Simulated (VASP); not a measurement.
Input of a VASP 6.6.1 run:

File INCAR:

```
ALGO = Normal
EDIFF = 1E-6
ENCUT = 520
GGA = PS
ISIF = 2
ISMEAR = 0
LASPH = True
LCHARG = True
LELF = True
LREAL = False
LVHAR = True
LWAVE = False
NBANDS = 12
NELM = 80
PREC = Accurate
SIGMA = 0.15
```

The input KPOINTS:

```
k-points
0
Gamma
  16 16 16
```

POSCAR

```
Y
1.0
    0.0000000000      2.4850000000      2.1122500000
    2.4850000000      0.0000000000      2.1122500000
    2.4850000000      2.4850000000      0.0000000000
Y
1
Direct
    0.0000000000      0.0000000000      0.0000000000
```

Potentials or basis: VASP PAW PBE potentials, release 64 (Y_sv).

The run is started by

```bash
$ cat potpaw_PBE.64/Y_sv/POTCAR > POTCAR
$ mpirun -np 1 vasp_std > vasp.out
```

What does it give for the pressure?

9.0 GPa.

Estimate the band gap on the k mesh.

zero (an odd number of electrons rules out a gap without spin polarisation).

Stress tensor (GPa, compression positive):
```
 7.42  0.00  0.00
 0.00  7.42  0.00
 0.00  0.00 12.04
```

Caveat: the cell differs from its parent crystal (strain -0.1500 x Voigt [0, 0, 1, 0, 0, 0]); the cell stands under pressure; the PAW data sets were made with another functional, which shifts forces and pressure a little.

Timing: the PBEsol single point behind this took 68 s on one MPI rank of Intel Xeon 8481C. The host was shared with other jobs.
